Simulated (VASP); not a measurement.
Input of a VASP 6.6.1 run:

The input INCAR:

```
SYSTEM = RbCl
  PREC = Accurate
  ENCUT = 500
  EDIFF = 1E-6
  ISMEAR = 0
  SIGMA = 0.02
  LREAL = .False.
  LASPH = .True.
  NELM = 120
  ALGO = Normal
  ISIF = 2
  LWAVE = .False.
  LCHARG = .False.
  GGA = PS
  NBANDS = 15
  GGA_COMPAT = .False.
```

Contents of KPOINTS:

```
regular mesh
0
Gamma
  6 6 6
  0 0 0
```

POSCAR

```
RbCl
1.0
    0.0000000000      3.2740000000      3.2740000000
    3.2740000000      0.0000000000      3.2740000000
    3.2740000000      3.2740000000      0.0000000000
Rb Cl
1 1
Direct
    0.0000000000      0.0000000000      0.0000000000
    0.4656383629      0.5343616371      0.5343616371
```

Potentials or basis: VASP PAW PBE potentials, release 64 (Rb_sv, Cl).

The run is started by

```bash
$ cat potpaw_PBE.64/Rb_sv/POTCAR potpaw_PBE.64/Cl/POTCAR > POTCAR
$ mpirun -np 1 vasp_std > vasp.out
```

(1) Estimate the largest force.

(2) Predict the pressure.

(3) Predict the band gap on the k mesh.

Results:

(1) 0.314 eV/Å.

(2) 0.3 GPa.

(3) 4.90 eV.

Caveat: the cell differs from its parent crystal (one atom moved); the PAW data sets were made with another functional, which shifts forces and pressure a little.

The PBEsol single point behind this (2 atoms in its input) needed 41 s of wall time on one MPI rank of Intel Xeon 8259CL. The host was shared, so the time is rough.
